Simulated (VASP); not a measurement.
Here is a VASP 6.6.1 calculation.

File INCAR:

```
  ALGO = Normal
  EDIFF = 1E-7
  EDIFFG = -0.04
  ENCUT = 600
  GGA = PE
  IBRION = 2
  ISIF = 3
  ISMEAR = 0
  LASPH = T
  LCHARG = F
  LREAL = F
  LWAVE = F
  NELM = 100
  NSW = 90
  PREC = Accurate
  SIGMA = 0.1
```

File KPOINTS:

```
k-points
0
Gamma
  6 6 6
```

POSCAR

```
La4O
1.0
   -4.7062223670      4.7062223670      1.9140437491
    4.7062223670     -4.7062223670      1.9140437491
    4.7062223670      4.7062223670     -1.9140437491
La O
4 1
Direct
    0.5000000000      0.7557251628      0.2557251628
    0.5000000000      0.2442748372      0.7442748372
    0.7557251628      0.5000000000      0.2557251628
    0.2442748372      0.5000000000      0.7442748372
    0.5000000000      0.5000000000      0.0000000000
```

Potentials or basis: VASP PAW PBE potentials, release 64 (La, O).

Launch:

```console
$ cat potpaw_PBE.64/La/POTCAR potpaw_PBE.64/O/POTCAR > POTCAR
$ mpirun -np 1 vasp_std > vasp.out
```

Estimate the band gap on the k mesh.

zero (bands 25 and 26 overlap by 0.49 eV).

Forces in eV/Å, atoms in the order of the input:
```
La   0.003  0.000  0.000
La  -0.003  0.000  0.000
La   0.000  0.003  0.000
La   0.000 -0.003  0.000
O    0.000  0.000  0.000
```

Caveat: the relaxation stopped at its first step, so nothing moved; spin-orbit coupling is left out, which moves the levels of the heavy elements.

Time and hardware: the PBE cell relaxation behind this (5 atoms in its input) took 17 min of wall time on one MPI rank of Intel Xeon 8259CL. The host was shared with other jobs, which can slow a run.
